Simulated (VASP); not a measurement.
Runs of VASP 6.6.1 on GaBSb2. The structure is trigonal, space group R3m (No. 160). The conventional cell has a = 4.021 Å, b = 4.021 Å, c = 19.983 Å, α = 90.00°, β = 90.00°, γ = 120.00°. Within 3.0 Å of B (site symmetry 3m) lie 4 Sb at 2.28 to 2.42 Å. Within 3.4 Å of Ga (site symmetry 3m) lie 4 Sb at 2.55 to 2.63 Å. Sb (site symmetry 3m) has 3 B at 2.42 Å and 1 Ga at 2.63 Å within 3.2 Å. Within 3.0 Å of Sb (site symmetry 3m) lie 1 B at 2.28 Å and 3 Ga at 2.55 Å. 

| spin | k mesh | smearing | gap on the mesh (eV) | pressure (GPa) | largest force (eV/Å) |
| --- | --- | --- | --- | --- | --- |
| off | 6 × 6 × 6 | fermi-dirac 0.02 eV | none | 1.9 | 0.19 |
| off | 6 × 6 × 6 | gaussian 0.05 eV | none | 1.9 | 0.19 |
| off | 5 × 5 × 5 | fermi-dirac 0.02 eV | none | (a) | 0.20 |
| off | 3 × 3 × 3 | fermi-dirac 0.02 eV | none | 2.9 | 0.45 |
| off | 6 × 6 × 6 | gaussian 0.001 eV | none | 1.9 | 0.18 |
| collinear, zero start | 6 × 6 × 6 | fermi-dirac 0.02 eV | none | 1.9 | 0.19 |
| off | 6 × 6 × 6 | methfessel-paxton 0.05 eV | none | 1.9 | 0.19 |

Alike in all rows: task single point; level PBE; potentials or basis VASP PAW PBE potentials, release 64 (B, Ga_d, Sb); cell as given; cutoff (eV) 500.

**Question.** Fill in the values left out.

**Answer.** (a) 2.0.

Caveats: some runs use coarse meshes; semilocal functionals underestimate gaps, so a narrow gap can read as zero; spin-orbit coupling is left out, which moves the levels of the heavy elements.

A k mesh can miss the band edges, and the runs leave out spin-orbit coupling on Ga, Sb.

A gap of «none» marks levels without a gap at the run's occupations.

Time and hardware: 7 timed runs behind this (PBE single point; inputs of 4 atoms) needed 52 s to 6 min of wall time each (median 3.1 min), on one MPI rank of Intel Xeon Platinum 8488C (Sapphire Rapids). Launch command: `mpirun -np 1 vasp_std > vasp.out`. The hosts were shared with other jobs.
